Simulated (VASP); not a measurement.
# Re (P6_3/mmc) in VASP: further runs, part 2 of 3

VASP 6.6.1. Earlier steps stand in the parts before.

## (3) Relaxation of cell and atoms, PBE, target pressure 5 GPa, at which the enthalpy is minimised

INCAR reads:

```
  PREC = Accurate
  ENCUT = 600
  EDIFF = 1E-7
  ISMEAR = -1
  SIGMA = 0.15
  LREAL = F
  LASPH = T
  NELM = 80
  ALGO = Fast
  ISIF = 3
  LWAVE = F
  LCHARG = F
  GGA = PE
  IBRION = 2
  NSW = 80
  EDIFFG = -0.001
  PSTRESS = 50.0
```

KPOINTS reads:

```
Automatic mesh
0
Gamma
  18 18 6
```

POSCAR reads:

```
Re
1.0
    2.7783604656      0.0000000000      0.0000000000
   -1.3891802328      2.4061307441      0.0000000000
    0.0000000000      0.0000000000      8.9500980733
Re
4
Direct
    0.0000000000      0.0000000000      0.0000000000
    0.3333333333      0.6666666667      0.2500000000
    0.0000000000      0.0000000000      0.5000000000
    0.6666666667      0.3333333333      0.7500000000
```

Potentials or basis: VASP PAW PBE potentials, release 64 (Re).

Launch:

```sh
> cat potpaw_PBE.64/Re/POTCAR > POTCAR
> mpirun -np 1 vasp_std > vasp.out
```

OUTCAR:

```text
PREC = Accurate
   ENCUT = 600
   EDIFF = 1E-7
   ISMEAR = -1
   LREAL = F
   LASPH = T
   NELM = 80
   ISIF = 3
   GGA = PE
   IBRION = 2
   NSW = 80
   EDIFFG = -0.001
   PSTRESS = 50.0

 ion  position               nearest neighbor table
   1  0.000  0.000  0.000-   2 2.75   4 2.75   4 2.75   2 2.75   4 2.75   2 2.75
   2  0.333  0.667  0.250-   1 2.75   3 2.75   1 2.75   3 2.75   1 2.75   3 2.75
   3  0.000  0.000  0.500-   2 2.75   4 2.75   4 2.75   2 2.75   4 2.75   2 2.75
   4  0.667  0.333  0.750-   1 2.75   3 2.75   1 2.75   3 2.75   1 2.75   3 2.75

  LATTYP: Found a hexagonal cell.
 ALAT       =     2.7783604656
 C/A-ratio  =     3.2213595695

  Lattice vectors:

 A1 = (   2.7783604656,   0.0000000000,   0.0000000000)
 A2 = (  -1.3891802328,   2.4061307441,   0.0000000000)
 A3 = (   0.0000000000,   0.0000000000,   8.9500980733)

Analysis of symmetry for initial positions (statically):
=====================================================================
 Subroutine PRICEL returns:
 Original cell was already a primitive cell.

 Routine SETGRP: Setting up the symmetry group for a
 hexagonal supercell.

 Subroutine GETGRP returns: Found 24 space group operations
 (whereof 12 operations were pure point group operations)
 out of a pool of 24 trial point group operations.

The static configuration has the point symmetry D_3d.
 The point group associated with its full space group is D_6h.

Analysis of symmetry for dynamics (positions and initial velocities):
=====================================================================
 Subroutine PRICEL returns:
 Original cell was already a primitive cell.

 Routine SETGRP: Setting up the symmetry group for a
 hexagonal supercell.

 Subroutine GETGRP returns: Found 24 space group operations
 (whereof 12 operations were pure point group operations)
 out of a pool of 24 trial point group operations.

[... 153 lines left out ...]
  free energy    TOTEN  =       -49.81485585 eV

  energy without entropy =      -49.59517267  energy(sigma->0) =      -49.70501426

------------------------ aborting loop EDIFF was not reached (unconverged)  ----------------------------

  FORCE on cell =-STRESS in cart. coord.  units (eV):
  Direction    XX          YY          ZZ          XY          YZ          ZX
  --------------------------------------------------------------------------------------
  -------------------------------------------------------------------------------------
  Total       -0.1210684     -0.1210684     -0.1562804     -0.0000000      0.0000000      0.0000000
  in kB       -3.2419461     -3.2419461     -4.1848474     -0.0000000      0.0000000      0.0000000
  external PRESSURE =     -53.5562465 kB  Pullay stress =      50.0000000 kB
[... 27 lines left out ...]
--------------------------------------- Ionic step        2  -------------------------------------------

 number of electron      28.0000002 magnetization

------------------------ aborting loop EDIFF was not reached (unconverged)  ----------------------------

  FORCE on cell =-STRESS in cart. coord.  units (eV):
  Direction    XX          YY          ZZ          XY          YZ          ZX
  --------------------------------------------------------------------------------------
  -------------------------------------------------------------------------------------
  Total       10.8986907     10.8986907     10.9997847     -0.0000000      0.0000000      0.0000000
  in kB      314.0235607    314.0235607    316.9363774     -0.0000000      0.0000000      0.0000000
  external PRESSURE =     264.9944996 kB  Pullay stress =      50.0000000 kB
[... 147 lines left out ...]
--------------------------------------- Ionic step        6  -------------------------------------------

 number of electron      28.0000000 magnetization

 Free energy of the ion-electron system (eV)
  ---------------------------------------------------
  ext. energy  EPLUGINS =         0.00000000
  ---------------------------------------------------
  free energy    TOTEN  =       -49.80485014 eV

  energy without entropy =      -49.58472343  energy(sigma->0) =      -49.69478678

 E-fermi :   7.9761     XC(G=0): -13.7167

 val. band max:        7.9733798934   @ k =   0.1667   0.0556   0.0000
 cond. band min:       7.9869943396   @ k =   0.0556   0.0000   0.0000
 fundamental gap:      0.0136144462
 Fermi energy:         7.9760862369

 k-point     1 :       0.0000    0.0000    0.0000
  band No.  band energies     occupation
      1      -1.9936      2.00000
      2       0.3313      2.00000
      3       0.3930      2.00000
      4       1.2706      2.00000
      5       5.4315      2.00000
      6       5.5261      2.00000
[... 481 lines left out ...]
      5       3.6226      2.00000
      6       3.7612      2.00000
[... 10 lines left out ...]
     17      11.2379      0.00000
     18      11.4115      0.00000

 [... further k-points ...]

------------------------ aborting loop because EDIFF is reached ----------------------------------------

  FORCE on cell =-STRESS in cart. coord.  units (eV):
  Direction    XX          YY          ZZ          XY          YZ          ZX
  --------------------------------------------------------------------------------------
  -------------------------------------------------------------------------------------
  Total        1.8440165      1.8440165      1.8371847      0.0000000      0.0000000      0.0000000
  in kB       50.0816416     50.0816416     49.8960978      0.0000000      0.0000000      0.0000000
  external PRESSURE =       0.0197937 kB  Pullay stress =      50.0000000 kB
[... 23 lines left out ...]
  energy  without entropy=      -49.5847234278  energy(sigma->0) =      -49.69478678

  enthalpy is  TOTEN    =       -47.9638397095 eV   P V=        1.8410104326

 reached required accuracy - stopping structural energy minimisation
```

OSZICAR:

```text
N       E                     dE             d eps       ncg     rms          rms(c)
DAV:   1     0.219344028447E+03    0.21934E+03   -0.13074E+04  9748   0.208E+03
DAV:   2    -0.142449739595E+02   -0.23359E+03   -0.21868E+03 10074   0.859E+02
DAV:   3    -0.455599254912E+02   -0.31315E+02   -0.28197E+02  9564   0.457E+02
[... 262 lines left out ...]
RMM:   2    -0.498048496820E+02    0.61321E-06   -0.78949E-07  3188   0.372E-02    0.303E-03
RMM:   3    -0.498048496610E+02    0.21003E-07   -0.10092E-06  3316   0.396E-02    0.186E-02
RMM:   4    -0.498048499723E+02   -0.31130E-06   -0.18757E-06  5190   0.687E-02    0.102E-02
RMM:   5    -0.498048501671E+02   -0.19485E-06   -0.23361E-06  6479   0.176E-02    0.310E-03
RMM:   6    -0.498048501421E+02    0.24995E-07   -0.28092E-07  3409   0.104E-02
   6 F= -.47963840E+02 E0= -.47853776E+02  d E =-.173447E-05
```

It took 19 min on 1 thread of Intel Xeon 6975P-C (Granite Rapids), shared host; peak memory 0.35 GiB.

What came out:

```yaml
Free_energy: -49.8049 eV
Relaxed_volume: 14.75 Å³/atom
Relaxed_cell: a = 2.765 Å, b = 2.765 Å, c = 8.907 Å, α = 90.00°, β = 90.00°, γ = 120.00°
Space_group_after_relaxing_to_0.1_Å: P6_3/mmc (No. 194)
Energy_change_on_relaxing_the_run_minimises_the_enthalpy: +2.5 meV/atom
Ionic_steps: 6
Pressure_after_relaxing: 5.0 GPa
```

The path:
```tsv
step	energy change (eV)	largest force (eV/Å)	pressure (GPa)	volume (Å³)
1	0.0000	0.0000	-0.36	59.83
2	0.3809	0.0000	31.50	55.61
3	0.0098	0.0000	4.91	59.01
4	0.0101	0.0000	5.02	58.99
5	0.0098	0.0000	4.94	59.00
6	0.0100	0.0000	5.00	58.99
```

Final structure:
```cif
data_structure
_symmetry_space_group_name_H-M 'P 1'
_symmetry_Int_Tables_number 1
_cell_length_a 2.7654
_cell_length_b 2.7654
_cell_length_c 8.9074
_cell_angle_alpha 90.000
_cell_angle_beta 90.000
_cell_angle_gamma 120.000
_cell_volume 58.99
loop_
_atom_site_label
_atom_site_type_symbol
_atom_site_fract_x
_atom_site_fract_y
_atom_site_fract_z
_atom_site_occupancy
Re1 Re 0.00000 0.00000 0.00000 1
Re2 Re 0.33333 0.66667 0.25000 1
Re3 Re 0.00000 0.00000 0.50000 1
Re4 Re 0.66667 0.33333 0.75000 1
```

Caveat: the cell is relaxed towards a set pressure, so the run minimises the enthalpy, not the energy; the bands computed are all filled at some k points, so no gap is given; spin-orbit coupling is left out, which moves the levels of the heavy elements.

## (4) Relaxation of cell and atoms, PBE, target pressure 40 GPa, at which the enthalpy is minimised

This run uses another cell than the first one, of 13.63 Å³/atom.

INCAR reads:

```
PREC     = Accurate       # precision mode
ENCUT    = 600            # plane-wave cutoff, eV
EDIFF    = 1E-7           # SCF threshold, eV
ISMEAR   = 0              # smearing method
SIGMA    = 0.1            # smearing width, eV
LREAL    = F              # projectors in reciprocal space
LASPH    = T              # aspherical terms in the spheres
NELM     = 120            # most SCF steps
ALGO     = Normal         # electronic algorithm
ISIF     = 3              # what is computed and relaxed
LWAVE    = F              # write WAVECAR
LCHARG   = F              # write CHGCAR
GGA      = PE             # functional
IBRION   = 2              # ionic algorithm
NSW      = 70             # ionic steps
EDIFFG   = -0.008         # ionic threshold
PSTRESS  = 400.0        
GGA_COMPAT= F            
NELMIN   = 4
```

KPOINTS is that of step 3.

POSCAR reads:

```
Re
1.0
    2.6930559606      0.0000000000      0.0000000000
   -1.3465279803      2.3322548757      0.0000000000
    0.0000000000      0.0000000000      8.6822314728
Re
4
Direct
    0.0000000000      0.0000000000      0.0000000000
    0.3333333333      0.6666666667      0.2500000000
    0.0000000000      0.0000000000      0.5000000000
    0.6666666667      0.3333333333      0.7500000000
```

Launch:

```sh
> cat potpaw_PBE.64/Re/POTCAR > POTCAR
> mpirun -np 1 vasp_std > vasp.out
```

It took 11 min on 1 thread of Intel Xeon 6975P-C (Granite Rapids), shared host; peak memory 0.29 GiB.

Results (log left out):

* Free energy: -49.1373 eV
* Relaxed volume: 13.67 Å³/atom
* Relaxed cell: a = 2.695 Å, b = 2.695 Å, c = 8.690 Å, α = 90.00°, β = 90.00°, γ = 120.00°
* Space group after relaxing (to 0.1 Å): P6_3/mmc (No. 194)
* Energy change on relaxing (the run minimises the enthalpy): -9.0 meV/atom
* Ionic steps: 3
* Pressure after relaxing: 40.0 GPa

The path:
```tsv
step	energy change (eV)	largest force (eV/Å)	pressure (GPa)	volume (Å³)
1	0.0000	0.0000	41.43	54.53
2	-0.2207	0.0000	32.12	55.50
3	-0.0359	0.0000	40.01	54.67
```

Final structure:
```
CELL_PARAMETERS angstrom
2.69540 0.00000 0.00000
-1.34770 2.33429 0.00000
0.00000 0.00000 8.68963
ATOMIC_POSITIONS crystal
Re 0.00000 0.00000 0.00000
Re 0.33333 0.66667 0.25000
Re 0.00000 0.00000 0.50000
Re 0.66667 0.33333 0.75000
```

Levels at points of the mesh, in eV from the Fermi level:
| k point | band 10 | band 11 | band 12 | band 13 | band 14 | band 15 | band 16 | band 17 | band 18 |
| --- | --- | --- | --- | --- | --- | --- | --- | --- | --- |
| (0.00, 0.00, 0.00) | -2.18 | -1.84 | -1.43 | -1.43 | -1.29 | -1.29 | 0.66 | 0.66 | 0.69 |
| (0.50, 0.00, 0.00) | -2.23 | -0.88 | 0.29 | 0.29 | 1.34 | 2.41 | 4.33 | 4.37 | 4.50 |
| (0.00, 0.00, 0.50) | -2.00 | -1.67 | -1.67 | -1.67 | -1.67 | -1.07 | -1.07 | 1.27 | 1.27 |
| (0.50, 0.00, 0.50) | -1.65 | -0.65 | -0.65 | 0.39 | 0.39 | 2.98 | 2.98 | 4.41 | 4.41 |

Caveat: the cell is relaxed towards a set pressure, so the run minimises the enthalpy, not the energy; the highest band is partly filled, so the run has too few bands; spin-orbit coupling is left out, which moves the levels of the heavy elements.

## (5) Relaxation of cell and atoms, PBE, target pressure 20 GPa, at which the enthalpy is minimised

This run uses another cell than the first one, of 14.22 Å³/atom.

INCAR reads:

```
SYSTEM = Re
ALGO = Normal
EDIFF = 1E-7
EDIFFG = -0.008
ENCUT = 600
GGA = PE
GGA_COMPAT = .FALSE.
IBRION = 2
ISIF = 3
ISMEAR = 0
LASPH = .TRUE.
LCHARG = .FALSE.
LREAL = .FALSE.
LWAVE = .FALSE.
NELM = 120
NELMIN = 4
NSW = 70
PREC = Accurate
PSTRESS = 200.0
SIGMA = 0.1
```

KPOINTS reads:

```
k-points
0
G
  18 18 6
  0 0 0
```

POSCAR reads:

```
Re
1.0
    2.7309484158      0.0000000000      0.0000000000
   -1.3654742079      2.3650707045      0.0000000000
    0.0000000000      0.0000000000      8.8039438837
Re
4
Direct
    0.0000000000      0.0000000000      0.0000000000
    0.3333333333      0.6666666667      0.2500000000
    0.0000000000      0.0000000000      0.5000000000
    0.6666666667      0.3333333333      0.7500000000
```

Launch:

```sh
> cat potpaw_PBE.64/Re/POTCAR > POTCAR
> mpirun -np 1 vasp_std > vasp.out
```

Wall time 9.9 min (1 thread of Intel Xeon 6975P-C (Granite Rapids), shared host); peak memory 0.31 GiB.

It converged, with:

```
Free energy                                                : -49.5494 eV
Relaxed volume                                             : 14.22 Å³/atom
Relaxed cell                                               : a = 2.731 Å, b = 2.731 Å, c = 8.805 Å, α = 90.00°, β = 90.00°, γ = 120.00°
Space group after relaxing (to 0.1 Å)                      : P6_3/mmc (No. 194)
Energy change on relaxing (the run minimises the enthalpy) : -1.0 meV/atom
Ionic steps                                                : 3
Pressure after relaxing                                    : 20.0 GPa
```

Step by step:
| step | energy change (eV) | largest force (eV/Å) | pressure (GPa) | volume (Å³) |
| --- | --- | --- | --- | --- |
| 1 | 0.0000 | 0.0000 | 20.28 | 56.86 |
| 2 | -0.0251 | 0.0000 | 18.61 | 57.07 |
| 3 | -0.0041 | 0.0000 | 20.02 | 56.90 |

Final structure:
```yaml
crystal:
  lattice:
    - [2.73150, 0.00000, 0.00000]
    - [-1.36575, 2.36555, 0.00000]
    - [0.00000, 0.00000, 8.80547]
  atoms:
    - { symbol: Re, position: [0.00000, 0.00000, 0.00000] }
    - { symbol: Re, position: [0.33333, 0.66667, 0.25000] }
    - { symbol: Re, position: [0.00000, 0.00000, 0.50000] }
    - { symbol: Re, position: [0.66667, 0.33333, 0.75000] }
```

Levels at points of the mesh, in eV from the Fermi level:
| k point | band 11 | band 12 | band 13 | band 14 | band 15 | band 16 | band 17 | band 18 |
| --- | --- | --- | --- | --- | --- | --- | --- | --- |
| (0.00, 0.00, 0.00) | -1.72 | -1.33 | -1.33 | -1.20 | -1.20 | 0.60 | 0.64 | 0.64 |
| (0.50, 0.00, 0.00) | -0.85 | 0.29 | 0.29 | 1.22 | 2.24 | 4.08 | 4.12 | 4.26 |
| (0.00, 0.00, 0.50) | -1.56 | -1.56 | -1.56 | -1.56 | -1.09 | -1.09 | 1.21 | 1.21 |
| (0.50, 0.00, 0.50) | -0.67 | -0.67 | 0.32 | 0.32 | 2.83 | 2.83 | 4.15 | 4.16 |

Caveat: the cell is relaxed towards a set pressure, so the run minimises the enthalpy, not the energy; the highest band is partly filled, so the run has too few bands; spin-orbit coupling is left out, which moves the levels of the heavy elements.

(Part 2 of 3 ends here.)
